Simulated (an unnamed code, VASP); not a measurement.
**SnO2: VASP beside the unnamed code**

Contents of INCAR:

```
SYSTEM = SnO2
ALGO     = Normal         ! electronic algorithm
EDIFF    = 1E-6           ! SCF threshold, eV
ENCUT    = 600            ! plane-wave cutoff, eV
GGA      = PE             ! functional
GGA_COMPAT= .False.      
ISIF     = 2              ! what is computed and relaxed
ISMEAR   = 1              ! smearing method
LASPH    = .True.         ! aspherical terms in the spheres
LCHARG   = .False.        ! write CHGCAR
LREAL    = .False.        ! projectors in reciprocal space
LWAVE    = .False.        ! write WAVECAR
NBANDS   = 64             ! bands
NELM     = 120            ! most SCF steps
PREC     = Accurate       ! precision mode
SIGMA    = 0.05           ! smearing width, eV
```

The input KPOINTS:

```
k-points
0
Gamma
  6 8 3
  0 0 0
```

File POSCAR:

```
SnO2
1.0
    0.0000000000     -4.8277049970      0.0000000000
    0.0000000000      0.0000000000     -3.2379909379
   10.6554099939      0.0000000000      0.0000000000
Sn O
4 8
Direct
    1.0000000000      0.0000000000      0.6358008210
    1.0000000000      0.0000000000      0.1827253411
    0.5000000000      0.5000000000      0.8623385610
    0.5000000000      0.5000000000      0.4092630810
    0.6933949136      0.0000000000      0.7747160677
    0.6933949136      0.0000000000      0.3216405877
    0.1933949136      0.5000000000      0.7234233143
    0.1933949136      0.5000000000      0.2703478344
    0.3066050864      0.0000000000      0.0438100944
    0.3066050864      0.0000000000      0.4968855743
    0.8066050864      0.5000000000      0.0951028478
    0.8066050864      0.5000000000      0.5481783277
```

Input for the unnamed code:

```yaml
crystal:
  lattice:
    - [0.0, -4.827704997, 0.0]
    - [0.0, 0.0, -3.2379909379]
    - [10.6554099939, 0.0, 0.0]
  atoms:
    - { symbol: Sn, position: [1.0, 0.0, 0.635800821] }
    - { symbol: Sn, position: [1.0, 0.0, 0.1827253411] }
    - { symbol: Sn, position: [0.5, 0.5, 0.862338561] }
    - { symbol: Sn, position: [0.5, 0.5, 0.409263081] }
    - { symbol: O, position: [0.6933949136, 0.0, 0.7747160677] }
    - { symbol: O, position: [0.6933949136, 0.0, 0.3216405877] }
    - { symbol: O, position: [0.1933949136, 0.5, 0.7234233143] }
    - { symbol: O, position: [0.1933949136, 0.5, 0.2703478344] }
    - { symbol: O, position: [0.3066050864, 0.0, 0.0438100944] }
    - { symbol: O, position: [0.3066050864, 0.0, 0.4968855743] }
    - { symbol: O, position: [0.8066050864, 0.5, 0.0951028478] }
    - { symbol: O, position: [0.8066050864, 0.5, 0.5481783277] }
basis:
  ecutwfc: 420
kpoints:
  mp_grid: { grid: [6, 8, 3] }
hamiltonian:
  xc: pbe
scf:
  occupations: { method: cold, width: 0.005 }
  initial_density: { chi_scale: 0.1 }
output:
  forces: true
  eigenvalues: true
  stress: true
```

Alike in both runs: task single point; functional PBE; k mesh 6 × 8 × 3; no spin polarisation.

|  | VASP | unnamed code |
| --- | --- | --- |
| version | VASP 6.6.1 | unnamed code |
| potentials or method | VASP PAW PBE potentials, release 64 (Sn_d, O) | scalar-relativistic, plane waves, PAW |
| plane-wave cutoff (eV) | 600 | 420 |
| occupations | methfessel-paxton of order 1, width 0.05 eV | cold, width 0.005 eV |
| valence electrons in the cell | 104 | 104 |

The unnamed code gave:

```
gap on the k mesh at the Fermi level (eV)                     : 0.03
pressure (GPa)                                                : -2.5
traceless stress, the component that is largest in VASP (GPa) : -5.78
rms of the force components (eV/Å)                            : 0.927
```

Question: What did VASP give for the same quantities?

Answer: gap on the k mesh at the Fermi level (eV): 0.03; pressure (GPa): -2.1; traceless stress, the component that is largest in VASP (GPa): -5.84; rms of the force components (eV/Å): 0.934.

Atom by atom the forces differ by 0.021 eV/Å (rms over components).

Cost of the runs:

- unnamed code: 13 s of wall time on 2 threads of an AMD EPYC 9R45 (Zen 5), started by `dft run input.yaml --threads 2 --pin off --max-ram 5120MiB --backend cpu --events-out ev --progress --plain --runs-dir out`.

Each run was timed once on a shared host, so it is rough. A run may also have computed things that aren't shown. The unnamed code was a development build.
